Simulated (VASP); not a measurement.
# GaSb (F-43m) in VASP: single point with r2SCAN

Aim: the single point of GaSb with r2SCAN.

Program: VASP 6.6.1. These are calculated values, not measurements. Logs are shortened: lines on timing, memory, paths and dates and some standing lists are left out, and cuts for length are marked.

**1. The cell of the first run**

It takes space group F-43m (No. 216, cubic). The conventional cell has a = 6.132 Å, b = 6.132 Å, c = 6.132 Å, α = 90.00°, β = 90.00°, γ = 90.00°. Ga (site symmetry -43m) has 4 Sb at 2.66 Å within 3.5 Å. Sb (site symmetry -43m) has 4 Ga at 2.66 Å within 3.5 Å.

**2. Single point, r2SCAN**

Contents of POSCAR:

```
GaSb
1.0
    0.0000000000      3.0661464250      3.0661464250
    3.0661464250      0.0000000000      3.0661464250
    3.0661464250      3.0661464250      0.0000000000
Ga Sb
1 1
Direct
    0.0000000000      0.0000000000      0.0000000000
    0.7500000000      0.7500000000      0.7500000000
```

Contents of INCAR.step1:

```
SYSTEM = GaSb
  PREC = Accurate
  ENCUT = 550
  ISMEAR = 0
  SIGMA = 0.02
  LREAL = .False.
  LASPH = .True.
  NELM = 120
  NBANDS = 16
  GGA = PE
  ALGO = Normal
  EDIFF = 1E-5
  LWAVE = .True.
  LCHARG = .False.
  GGA_COMPAT = .False.
```

Contents of INCAR.step2:

```
SYSTEM = GaSb
  PREC = Accurate
  ENCUT = 550
  EDIFF = 1E-6
  ISMEAR = 0
  SIGMA = 0.02
  LREAL = .False.
  LASPH = .True.
  NELM = 120
  ALGO = Normal
  ISIF = 2
  LWAVE = .False.
  LCHARG = .True.
  METAGGA = R2SCAN
  LMIXTAU = .True.
  LELF = .True.
  LVHAR = .True.
  NBANDS = 16
  ISTART = 1
  GGA_COMPAT = .False.
```

Contents of KPOINTS:

```
Automatic mesh
0
Gamma
  10 10 10
  0 0 0
```

Potentials or basis: VASP PAW PBE potentials, release 64 (Ga_d, Sb).

The run is started by

```console
cat potpaw_PBE.64/Ga_d/POTCAR potpaw_PBE.64/Sb/POTCAR > POTCAR
cp INCAR.step1 INCAR
mpirun -np 1 vasp_std > vasp.out
cp INCAR.step2 INCAR
mpirun -np 1 vasp_std > vasp.out
```

OUTCAR:

```text
SYSTEM = GaSb
   PREC = Accurate
   ENCUT = 550
   EDIFF = 1E-6
   ISMEAR = 0
   LREAL = .False.
   LASPH = .True.
   NELM = 120
   ISIF = 2
   METAGGA = R2SCAN
   ISTART = 1

 ion  position               nearest neighbor table
   1  0.000  0.000  0.000-   2 2.66   2 2.66   2 2.66   2 2.66
   2  0.750  0.750  0.750-   1 2.66   1 2.66   1 2.66   1 2.66

  LATTYP: Found a face centered cubic cell.
 ALAT       =     6.1322928500

  Lattice vectors:

 A1 = (   0.0000000000,   3.0661464250,   3.0661464250)
 A2 = (   3.0661464250,   0.0000000000,   3.0661464250)
 A3 = (   3.0661464250,   3.0661464250,   0.0000000000)

Analysis of symmetry for initial positions (statically):
=====================================================================
 Subroutine PRICEL returns:
 Original cell was already a primitive cell.

 Routine SETGRP: Setting up the symmetry group for a
 face centered cubic supercell.

 Subroutine GETGRP returns: Found 24 space group operations
 (whereof 24 operations were pure point group operations)
 out of a pool of 48 trial point group operations.

The static configuration has the point symmetry T_d .

Analysis of symmetry for dynamics (positions and initial velocities):
=====================================================================
 Subroutine PRICEL returns:
 Original cell was already a primitive cell.

 Routine SETGRP: Setting up the symmetry group for a
 face centered cubic supercell.

 Subroutine GETGRP returns: Found 24 space group operations
 (whereof 24 operations were pure point group operations)
 out of a pool of 48 trial point group operations.

The dynamic configuration has the point symmetry T_d .

 Subroutine INISYM returns: Found 24 space group operations
 (whereof 24 operations are pure point group operations),
 and found     1 'primitive' translations

----------------------------------------------------------------------------------------

                                     Primitive cell

  volume of cell :      57.6512

  direct lattice vectors                    reciprocal lattice vectors
     0.000000000  3.066146425  3.066146425    -0.163071142  0.163071142  0.163071142
     3.066146425  0.000000000  3.066146425     0.163071142 -0.163071142  0.163071142
     3.066146425  3.066146425  0.000000000     0.163071142  0.163071142 -0.163071142

  length of vectors
     4.336185858  4.336185858  4.336185858     0.282447504  0.282447504  0.282447504

[... 80 lines left out ...]
   EDIFF  = 0.1E-05   stopping-criterion for ELM
   LREAL  =      F    real-space projection
   EDIFFG = 0.1E-04   stopping-criterion for IOM
   NSW    =      0    number of steps for IOM
   IBRION =     -1    ionic relax: 0-MD 1-quasi-New 2-CG
   NFREE  =      0    steps in history (QN), initial steepest desc. (CG)
   ISIF   =      2    stress and relaxation
   ISYM   =      2    0-nonsym 1-usesym 2-fastsym
   POTIM  = 0.5000    time-step for ionic-motion
   TEBEG  =    0.0;   TEEND  =   0.0 temperature during run
   PSTRESS=    0.0 pullay stress
   NELECT =      18.0000    total number of electrons
   NUPDOWN=      -1.0000    fix difference up-down
   EMIN   =  10.00;   EMAX   =-10.00  energy-range for DOS
   EFERMI =   0.00;   METHOD = LEGACY
   ISMEAR =     0;   SIGMA  =   0.02  broadening in eV -4-tet -1-fermi 0-gaus
   EFERMI_NEDOS =   21; number of points for ismear=-14 and -15
   IALGO  =     38    algorithm
   IMIX   =      4    mixing-type and parameters
     AMIX     =   0.40;   BMIX     =  1.00
     AMIX_MAG =   1.60;   BMIX_MAG =  1.00
  volume/ion in A,a.u.               =      28.83       194.52
  Fermi-wavevector in a.u.,A,eV,Ry     =   1.110613  2.098754 16.782261  1.233461
  Thomas-Fermi vector in A             =   2.247167
   LORBIT       =      0    0 simple, 1 ext, 2 COOP (PROOUT), +10 PAW based schemes
   METAGGA = R2SCAN    functional components
   LHFCALC =     F    Hartree Fock is set to
   AEXX    =    0.0000 exact exchange contribution
   IVDW    =     0    specifies the selected vdW correction
   LEPSILON=     F    determine dielectric tensor
   LRPA    =     F    only Hartree local field effects (RPA)
 non-spin polarized calculation
 Gauss-broadening in eV      SIGMA  =   0.02
  energy-cutoff  :      550.00
  volume of cell :       57.65
 maximum number of plane-waves:      1709
 NGX is ok and might be reduce to    36

 number of electron      18.0000003 magnetization

 Free energy of the ion-electron system (eV)
  ---------------------------------------------------
  ext. energy  EPLUGINS =         0.00000000
  ---------------------------------------------------
  free energy    TOTEN  =       -37.60505410 eV

  energy without entropy =      -37.60505410  energy(sigma->0) =      -37.60505410

 E-fermi :   4.7360     XC(G=0):  -9.6894

 val. band max:        4.6124181327   @ k =   0.0000   0.0000   0.0000
 cond. band min:       5.0085113202   @ k =   0.0000   0.0000   0.0000
 fundamental gap:      0.3960931875
 Fermi energy:         4.7360322509

 k-point     1 :       0.0000    0.0000    0.0000
  band No.  band energies     occupation
      1     -10.8701      2.00000
      2     -10.8701      2.00000
      3     -10.8701      2.00000
      4     -10.8144      2.00000
      5     -10.8144      2.00000
      6      -7.2691      2.00000
[... 433 lines left out ...]
      3     -10.8498      2.00000
      4     -10.8231      2.00000
      5     -10.8111      2.00000
      6      -5.5825      2.00000
[... 8 lines left out ...]
     15      15.4664      0.00000
     16      15.6758      0.00000

 [... further k-points ...]

------------------------ aborting loop because EDIFF is reached ----------------------------------------

  FORCE on cell =-STRESS in cart. coord.  units (eV):
  Direction    XX          YY          ZZ          XY          YZ          ZX
  --------------------------------------------------------------------------------------
  -------------------------------------------------------------------------------------
  Total        0.0253158      0.0253158      0.0253158     -0.0000000      0.0000000      0.0000000
  in kB        0.7035475      0.7035475      0.7035475     -0.0000000      0.0000000      0.0000000
  external PRESSURE =       0.7035475 kB  Pullay stress =       0.0000000 kB

 VOLUME and BASIS-vectors are now :
 -----------------------------------------------------------------------------
  energy-cutoff  :      550.00
  volume of cell :       57.65
      direct lattice vectors                 reciprocal lattice vectors
     0.000000000  3.066146425  3.066146425    -0.163071142  0.163071142  0.163071142
     3.066146425  0.000000000  3.066146425     0.163071142 -0.163071142  0.163071142
     3.066146425  3.066146425  0.000000000     0.163071142  0.163071142 -0.163071142

 POSITION                                       TOTAL-FORCE (eV/Angst)
 -----------------------------------------------------------------------------------
      0.00000      0.00000      0.00000        -0.000000     -0.000000     -0.000000
      4.59922      4.59922      4.59922         0.000000      0.000000      0.000000
 -----------------------------------------------------------------------------------
    total drift:                               -0.000000     -0.000000     -0.000000

  FREE ENERGIE OF THE ION-ELECTRON SYSTEM (eV)
  ---------------------------------------------------
  free  energy   TOTEN  =       -37.6050541022 eV

  energy  without entropy=      -37.6050541022  energy(sigma->0) =      -37.60505410
```

It took 2.1 min on 1 thread of Intel Xeon Platinum 8375C at 2.90GHz (Ice Lake), shared host; peak memory 0.24 GiB.

Results:

* Free energy: -37.6051 eV
* Pressure: 0.1 GPa
* Band gap on the k mesh: 0.40 eV

Levels at points of the mesh, in eV from the valence-band top:
```
           k point  band 5  band 6  band 7  band 8  band 9  band 10  band 11  band 12  band 13  band 14
(0.00, 0.00, 0.00)  -15.43  -11.88    0.00    0.00    0.00     0.40     2.98     2.98     2.98     6.34
(0.50, 0.00, 0.00)  -15.43  -10.18   -6.54   -1.20   -1.20     0.67     4.01     4.01     6.93     9.93
(0.50, 0.50, 0.00)  -15.42   -9.30   -7.02   -2.67   -2.67     1.13     1.49     9.22     9.22    10.73
```

Caveat: semilocal functionals underestimate gaps, and a narrow one can read as zero; the PAW data sets were made with another functional, which shifts forces and pressure a little; spin-orbit coupling is left out, which moves the levels of the heavy elements. A k mesh can miss the band edges.
